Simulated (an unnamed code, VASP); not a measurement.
Two plane-wave programs on PbS

```
Pb S
1.0
     0.00000    2.97057    2.97057
     2.97057    0.00000    2.97057
     2.97057    2.97057    0.00000
Pb S
1 1
Direct
  0.00000 0.00000 0.00000
  0.50000 0.50000 0.50000
```

Alike in both runs: task single point; functional PBE; k mesh 8 × 8 × 8; no spin polarisation.

|  | VASP | unnamed code |
| --- | --- | --- |
| version | VASP 6.6.1 | unnamed code |
| potentials or method | VASP PAW PBE potentials, release 64 (Pb_d, S) | plane waves, PAW |
| plane-wave cutoff (eV) | 500 | 420 |
| occupations | gaussian, width 0.01 eV | fixed |
| valence electrons in the cell | 20 | 20 |

```csv
,VASP,unnamed code,unnamed code less VASP
gap on the k mesh at the Fermi level (eV),0.38,0.38,-0.007
pressure (GPa),1.8,1.9,+0.08
```

Spin-orbit coupling is off throughout.

Cost of the runs:

|  | VASP | unnamed code |
| --- | --- | --- |
| wall time | not given | 0.74 s |
| run on | 1 core | 2 threads |
| processor | AMD EPYC 7R43 (Zen 3) | Intel Xeon Platinum 8488C (Sapphire Rapids) |
| launch command | `mpirun -np 1 vasp_std > vasp.out` | `dft run input.yaml --threads 2 --pin off --max-ram 3686MiB --backend cpu --events-out ev --progress --plain --runs-dir out` |

Each time is that of a single run on a shared host, so it is rough. A run may also have computed things that aren't shown. The unnamed code was a development build. These times show the scale of the cost.
